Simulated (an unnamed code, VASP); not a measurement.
One calculation of TeW, two programs

```
CELL_PARAMETERS angstrom
3.95359 0.00000 0.00000
0.00000 3.95359 0.00000
0.00000 0.00000 2.84649
ATOMIC_POSITIONS crystal
Te 0.00000 0.00000 0.50000
W 0.50000 0.50000 0.50000
```

Alike in both runs: functional PBE; k mesh 6 × 6 × 5; occupations gaussian, width 0.2 eV; no spin polarisation.

The unnamed code relaxed the structure, and its values are those at the end. VASP's run is a single point on that final structure, the one shown.

|  | VASP | unnamed code |
| --- | --- | --- |
| version | VASP 6.6.1 | unnamed code |
| potentials or method | VASP PAW PBE potentials, release 64 (Te, W_sv) | scalar-relativistic, plane waves, PAW |
| plane-wave cutoff (eV) | 500 | 420 |
| valence electrons in the cell | 20 | 30 |

```tsv
	VASP	unnamed code	unnamed code less VASP
gap on the k mesh at the Fermi level (eV)	none	none	-
pressure (GPa)	0.3	0.2	-0.03
```

A gap of «none» marks a metal or a gap that the smearing closes. VASP's potentials hold 20 valence electrons a cell and the unnamed code's 30, so a difference there can come from the potentials and not from the codes.

The k mesh is coarse, so the values compare programs but aren't converged. Spin-orbit coupling is off throughout.

Run times:

- unnamed code: 15 s of wall time on 1 thread of an Intel Xeon 6975P-C (Granite Rapids), started by `dft run input.yaml --threads 1 --pin off --max-ram 2560MiB --backend cpu --events-out ev --progress --plain --runs-dir out`.

Each run was timed once on a shared host, so it is rough. The unnamed code's time covers its whole relaxation, of 13 steps. The unnamed code was a development build.
